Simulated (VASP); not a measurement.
# Mo: single point with PBEsol

Mo:

```
CELL_PARAMETERS angstrom
-1.65403 1.65654 1.61661
1.62022 -1.65654 1.58280
1.65403 1.65654 -1.61661
ATOMIC_POSITIONS crystal
Mo 0.00000 0.00000 0.00000
```

This cell differs from its parent crystal: strained.

| Quantity | Value |
| --- | --- |
| Program | VASP 6.6.1 |
| Task | single point |
| Functional | PBEsol |
| Potentials or basis | VASP PAW PBE potentials, release 64 (Mo_sv) |
| Cutoff | 520 eV |
| k mesh | 16 × 16 × 16 |
| Occupations | gaussian, width 0.1 eV |
| Spin | no spin polarisation |

```yaml
Pressure: -26.2 GPa
Band_gap_on_the_k_mesh: zero (bands 7 and 8 overlap by 4.36 eV)
```

Stress tensor (GPa, compression positive):
```
-27.15   0.00   1.31
  0.00 -29.96   0.00
  1.31   0.00 -21.46
```

Levels at points of the mesh, in eV from the Fermi level:
| k point | band 4 | band 5 | band 6 | band 7 | band 8 | band 9 | band 10 | band 11 |
| --- | --- | --- | --- | --- | --- | --- | --- | --- |
| (0.00, 0.00, 0.00) | -34.64 | -6.88 | -1.41 | -1.03 | -1.00 | 1.29 | 1.68 | 14.39 |
| (0.50, 0.00, 0.00) | -34.68 | -4.72 | -2.96 | 1.34 | 1.44 | 2.13 | 4.11 | 10.18 |
| (0.00, 0.50, 0.00) | -34.70 | -4.74 | -3.03 | 1.53 | 1.58 | 2.05 | 4.25 | 10.52 |
| (0.50, 0.50, 0.00) | -34.66 | -4.71 | -2.71 | 1.17 | 1.22 | 1.91 | 4.07 | 9.98 |
| (0.50, 0.00, 0.50) | -34.67 | -4.73 | -3.13 | 1.26 | 1.72 | 2.27 | 4.04 | 10.05 |
| (0.50, 0.50, 0.50) | -35.31 | -4.72 | -4.65 | 3.33 | 3.42 | 3.67 | 7.90 | 8.18 |

Wall time 2.1 min on 1 thread of Oxide Virtual Turin-like Processor (shared host), peak memory 0.3 GiB.

Caveat: the cell differs from its parent crystal (strained); the stress differs along the axes, from -30 to -21 GPa; the PAW data sets were made with another functional, which shifts forces and pressure a little.
